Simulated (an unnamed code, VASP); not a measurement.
This is a calculation of Ga for VASP 6.6.1.

The input POSCAR:

```
Ga
1.0
    1.4596029289     -4.0919213144      0.0000000000
    1.4596029289      4.0919213144      0.0000000000
    0.0000000000      0.0000000000      3.1909939893
Ga
2
Direct
    0.1330000000      0.8670000000      0.7500000000
    0.8670000000      0.1330000000      0.2500000000
```

Contents of INCAR.step1:

```
PREC = Accurate
ENCUT = 400
EDIFF = 1E-5
ISMEAR = -1
SIGMA = 0.05
LREAL = False
LASPH = True
NELM = 120
ALGO = Normal
ISIF = 2
LWAVE = True
LCHARG = False
GGA = PE
NBANDS = 20
GGA_COMPAT = False
```

Contents of INCAR.step2:

```
PREC = Accurate
ENCUT = 400
EDIFF = 1E-6
ISMEAR = -1
SIGMA = 0.05
LREAL = False
LASPH = True
NELM = 120
ALGO = Normal
ISIF = 2
LWAVE = False
LCHARG = False
GGA = PE
LHFCALC = True
AEXX = 0.25
PRECFOCK = Normal
ISTART = 1
NBANDS = 20
GGA_COMPAT = False
```

The input KPOINTS:

```
regular mesh
0
Gamma
  5 5 4
```

Potentials or basis: VASP PAW PBE potentials, release 64 (Ga_d).

Run with:

```bash
$ cat potpaw_PBE.64/Ga_d/POTCAR > POTCAR
$ cp INCAR.step1 INCAR
$ mpirun -np 1 vasp_std > vasp.out
$ cp INCAR.step2 INCAR
$ mpirun -np 1 vasp_std > vasp.out
```

Set up the same calculation for the unnamed code. Potentials there: unnamed-code PAW.

As run (the cutoff follows the program's own potentials):

File input.yaml:

```yaml
crystal:
  lattice:
    - [1.4596029289, -4.0919213144, 0.0]
    - [1.4596029289, 4.0919213144, 0.0]
    - [0.0, 0.0, 3.1909939893]
  atoms:
    - { symbol: Ga, position: [0.133, 0.867, 0.75] }
    - { symbol: Ga, position: [0.867, 0.133, 0.25] }
hamiltonian:
  xc: pbe0
  pseudopotentials: { kind: paw }
kpoints:
  mp_grid: { grid: [5, 5, 4] }
scf:
  occupations: { method: fermi_dirac, width: 0.05 }
output:
  forces: true
  stress: true
  eigenvalues: true
```

Potentials or basis: unnamed-code PAW.

Launch:

```console
$ dft run input.yaml --threads 2 --pin off --max-ram 5632MiB --backend cpu --events-out ev --progress --plain --runs-dir out
```

Both were run:

|  | VASP | unnamed code | unnamed code less VASP |
| --- | --- | --- | --- |
| gap on the k mesh at the Fermi level (eV) | none | none | - |
| rms of the force components (eV/Å) | 0.236 | 0.235 | -0.0004 |

Atom by atom the forces differ by 0.000 eV/Å (rms over components). A gap of «none» marks a metal or a gap that the smearing closes.

The k mesh is coarse, so the values compare programs but aren't converged.

Run times:

|  | VASP | unnamed code |
| --- | --- | --- |
| wall time | not given | 38 s |
| run on | 1 core | 2 threads |
| processor | Intel Xeon 8259CL | Intel Xeon at 2.7 GHz |
| launch command | `mpirun -np 1 vasp_std > vasp.out` | `dft run input.yaml --threads 2 --pin off --max-ram 5632MiB --backend cpu --events-out ev --progress --plain --runs-dir out` |

Each run was timed once on a shared host, so it is rough. A time includes anything else that the run computed. The unnamed code was a development build. These times show the scale of the cost.
